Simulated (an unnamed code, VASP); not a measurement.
One calculation of SiO2, two programs

```
Si O
1.0
     4.26669    0.00000    0.00000
     0.00000    4.26669    0.00000
     0.00000    0.00000    2.36247
Si O
2 4
Direct
  0.50000 0.50000 0.50000
  0.00000 0.00000 0.00000
  0.69443 0.69443 0.00000
  0.19443 0.80557 0.50000
  0.30557 0.30557 0.00000
  0.80557 0.19443 0.50000
```

Alike in both runs: task single point; functional LDA; k mesh 6 × 6 × 10; occupations gaussian, width 0.05 eV; no spin polarisation.

|  | VASP | unnamed code |
| --- | --- | --- |
| version | VASP 6.6.1 | unnamed code |
| potentials or method | VASP PAW LDA potentials, release 64 (Si, O_h) | scalar-relativistic, plane waves, PAW |
| plane-wave cutoff (eV) | 1340 | 520 |
| valence electrons in the cell | 32 | 32 |

VASP gave:

| Property | Result |
| --- | --- |
| gap on the k mesh at the Fermi level (eV) | 7.01 |
| least direct gap on the mesh (eV) | 7.01 |
| rms of the force components (eV/Å) | 0.003 |

Problem. What did the unnamed code give for the same quantities?

Solution. gap on the k mesh at the Fermi level (eV): 7.00; least direct gap on the mesh (eV): 7.00; rms of the force components (eV/Å): 0.027.

The unnamed code warns that its potentials were made for another functional, while VASP's fit it. LDA's correlation is that of Perdew and Zunger in VASP and of Perdew and Wang (1992) in the unnamed code. Atom by atom the forces differ by 0.024 eV/Å (rms over components).

Cost of the runs:

|  | VASP | unnamed code |
| --- | --- | --- |
| wall time | not given | 4.5 s |
| run on | 1 core | 2 threads |
| processor | AMD EPYC 7R43 (Zen 3) | Arm Neoverse N1 |
| launch command | `mpirun -np 1 vasp_std > vasp.out` | `dft run input.yaml --threads 2 --pin off --max-ram 4096MiB --backend cpu --events-out ev --progress --plain --runs-dir out` |

Each run was timed once on a shared host, so it is rough. A run may also have computed things that aren't shown. The unnamed code was a development build. These times show the scale of the cost.
